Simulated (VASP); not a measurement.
Write the native input for VASP 6.6.1 that does the following.

```yaml
Task: single point
Functional: LDA
Potentials_or_basis: VASP PAW LDA potentials, release 64 (Rb_sv, Al, H)
Cutoff: 400 eV
k_mesh: 8 × 8 × 6
Occupations: gaussian, width 0.02 eV
Spin: no spin polarisation
Dipole_correction: no
k_mesh_for_the_DOS: 12 × 12 × 9
Occupations_for_the_DOS: tetrahedron
Further_INCAR_settings: ALGO = Normal; EDIFF = 1e-06
```

Crystal: RbAlH4.

```
CELL_PARAMETERS angstrom
3.66044 0.00000 0.00000
0.00000 3.66044 0.00000
0.00000 0.00000 5.76627
ATOMIC_POSITIONS crystal
Rb 0.50000 0.50000 0.50000
Al 0.00000 0.00000 0.00000
H 0.00000 0.00000 0.71044
H 0.50000 0.00000 0.00000
H 0.00000 0.50000 0.00000
H 0.00000 0.00000 0.28956
```

These files were run (other wordings do the same):

POSCAR

```
RbAlH4
1.0
    3.6604388739      0.0000000000      0.0000000000
    0.0000000000      3.6604388739      0.0000000000
    0.0000000000      0.0000000000      5.7662654503
Rb Al H
1 1 4
Direct
    0.5000000000      0.5000000000      0.5000000000
    0.0000000000      0.0000000000      0.0000000000
    0.0000000000      0.0000000000      0.7104407285
    0.5000000000      0.0000000000      0.0000000000
    0.0000000000      0.5000000000      0.0000000000
    0.0000000000      0.0000000000      0.2895592715
```

INCAR.step1

```
SYSTEM = RbAlH4
ALGO = Normal
EDIFF = 1E-6
ENCUT = 400
GGA = CA
GGA_COMPAT = .False.
ISIF = 2
ISMEAR = 0
LASPH = .True.
LCHARG = .True.
LORBIT = 11
LREAL = .False.
LWAVE = .False.
NBANDS = 17
NEDOS = 2001
NELM = 120
PREC = Accurate
SIGMA = 0.02
```

KPOINTS.step1

```
k-points
0
Gamma
  8 8 6
  0 0 0
```

INCAR.step2

```
SYSTEM = RbAlH4
ALGO = Normal
EDIFF = 1E-6
ENCUT = 400
GGA = CA
GGA_COMPAT = .False.
ICHARG = 11
ISIF = 2
ISMEAR = -5
LASPH = .True.
LCHARG = .False.
LORBIT = 10
LREAL = .False.
LWAVE = .False.
NEDOS = 1001
NELM = 120
PREC = Accurate
SIGMA = 0.02
```

KPOINTS.step2

```
k-points
0
Gamma
  12 12 9
  0 0 0
```

Potentials or basis: VASP PAW LDA potentials, release 64 (Rb_sv, Al, H).

Command:

```bash
$ cat potpaw_LDA.64/Rb_sv/POTCAR potpaw_LDA.64/Al/POTCAR potpaw_LDA.64/H/POTCAR > POTCAR
$ cp INCAR.step1 INCAR
$ cp KPOINTS.step1 KPOINTS
$ mpirun -np 1 vasp_std > vasp.out
$ cp INCAR.step2 INCAR
$ cp KPOINTS.step2 KPOINTS
$ mpirun -np 1 vasp_std > vasp.out
```

It gave:

```
Valence electrons inside the program's atomic spheres : Rb 7.30; Al 0.76; H 0.55
```

Wall time 59 s on 1 thread of Intel Xeon 8481C, on a shared host, peak memory 0.21 GiB.
